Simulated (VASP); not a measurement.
Here is a VASP 6.6.1 calculation.

File POSCAR:

```
Tl
1.0
    3.5390101918      0.0000000000      0.0000000000
   -1.7695050959      3.0648727304      0.0000000000
    0.0000000000      0.0000000000      5.5624920705
Tl
2
Direct
    0.3333333333      0.6666666667      0.2500000000
    0.6666666667      0.3333333333      0.7500000000
```

File INCAR.step1:

```
SYSTEM = Tl
ALGO = Normal ; EDIFF = 1E-4
ENCUT = 520 ; GGA = PE
ISMEAR = -1 ; LASPH = .True.
LCHARG = .False. ; LREAL = .False.
LWAVE = .True. ; NBANDS = 20
NELM = 80 ; PREC = Accurate
SIGMA = 0.1
```

The input INCAR.step2:

```
SYSTEM = Tl
ALGO = Normal ; EDIFF = 1E-6
ENCUT = 520 ; ISIF = 2
ISMEAR = -1 ; ISTART = 1
LASPH = .True. ; LCHARG = .True.
LELF = .True. ; LMIXTAU = .True.
LREAL = .False. ; LVHAR = .True.
LWAVE = .False. ; METAGGA = R2SCAN
NBANDS = 20 ; NELM = 80
PREC = Accurate ; SIGMA = 0.1
```

File KPOINTS:

```
k-points
0
Gamma
  3 3 2
  0 0 0
```

Potentials or basis: VASP PAW PBE potentials, release 64 (Tl_d).

Command:

```bash
$ cat potpaw_PBE.64/Tl_d/POTCAR > POTCAR
$ cp INCAR.step1 INCAR
$ mpirun -np 1 vasp_std > vasp.out
$ cp INCAR.step2 INCAR
$ mpirun -np 1 vasp_std > vasp.out
```

What does it give for the pressure?

0.1 GPa.

What does it give for the band gap on the k mesh?

Zero (bands 13 and 14 overlap by 4.46 eV).

Stress tensor (GPa, compression positive):
```
-0.03  0.00  0.00
 0.00 -0.03  0.00
 0.00  0.00  0.34
```

Caveat: the k points lie up to 0.68 Å⁻¹ apart, too coarse for converged energies and pressures of a metal; the PAW data sets were made with another functional, which shifts forces and pressure a little; spin-orbit coupling is left out, which moves the levels of the heavy elements.

Time and hardware: the r2SCAN single point behind this (2 atoms in its input) took 23 s of wall time on one MPI rank of Intel Xeon 6975P-C (Granite Rapids). The host was shared with other jobs.
